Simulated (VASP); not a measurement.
A run of VASP 6.6.1 is set up as follows.

The input INCAR:

```
SYSTEM = AgO2
PREC     = Accurate       ! precision mode
ENCUT    = 600            ! plane-wave cutoff, eV
EDIFF    = 1E-6           ! SCF threshold, eV
ISMEAR   = 0              ! smearing method
SIGMA    = 0.2            ! smearing width, eV
LREAL    = .FALSE.        ! projectors in reciprocal space
LASPH    = .TRUE.         ! aspherical terms in the spheres
NELM     = 120            ! most SCF steps
ALGO     = Normal         ! electronic algorithm
ISIF     = 2              ! what is computed and relaxed
LWAVE    = .FALSE.        ! write WAVECAR
LCHARG   = .TRUE.         ! write CHGCAR
GGA      = PE             ! functional
LELF     = .TRUE.         ! ELF
LVHAR    = .TRUE.       
NBANDS   = 32             ! bands
GGA_COMPAT= .FALSE.
```

The input KPOINTS:

```
regular mesh
0
G
  4 4 5
  0 0 0
```

File POSCAR:

```
AgO2
1.0
    4.6892132250      0.0000000000      0.0000000000
    0.0000000000      4.6892132250      0.0000000000
    0.0000000000      0.0000000000      3.3070319596
Ag O
2 4
Direct
    0.0000000000      0.0000000000      0.0000000000
    0.5000000000      0.5000000000      0.5000000000
    0.1890201675      0.8109798325      0.5000000000
    0.8109798325      0.1890201675      0.5000000000
    0.6890201675      0.6890201675      0.0000000000
    0.3109798325      0.3109798325      0.0000000000
```

Potentials or basis: VASP PAW PBE potentials, release 64 (Ag, O).

Launch:

```bash
$ cat potpaw_PBE.64/Ag/POTCAR potpaw_PBE.64/O/POTCAR > POTCAR
$ mpirun -np 1 vasp_std > vasp.out
```

Q: What does it give for the largest force?

A: 0.004 eV/Å.

Q: What does it give for the pressure?

A: -0.1 GPa.

Q: Estimate the band gap on the k mesh.

A: Zero (bands 23 and 24 overlap by 1.27 eV).

Stress tensor (GPa, compression positive):
```
-0.42  0.00  0.00
 0.00 -0.42  0.00
 0.00  0.00  0.46
```

Caveat: the k points lie up to 0.38 Å⁻¹ apart, too coarse for converged energies and pressures of a metal.

The PBE single point behind this (6 atoms in its input) took 69 s (wall time) on one MPI rank of Intel Xeon 8481C. The host was shared with other jobs, which can slow a run.
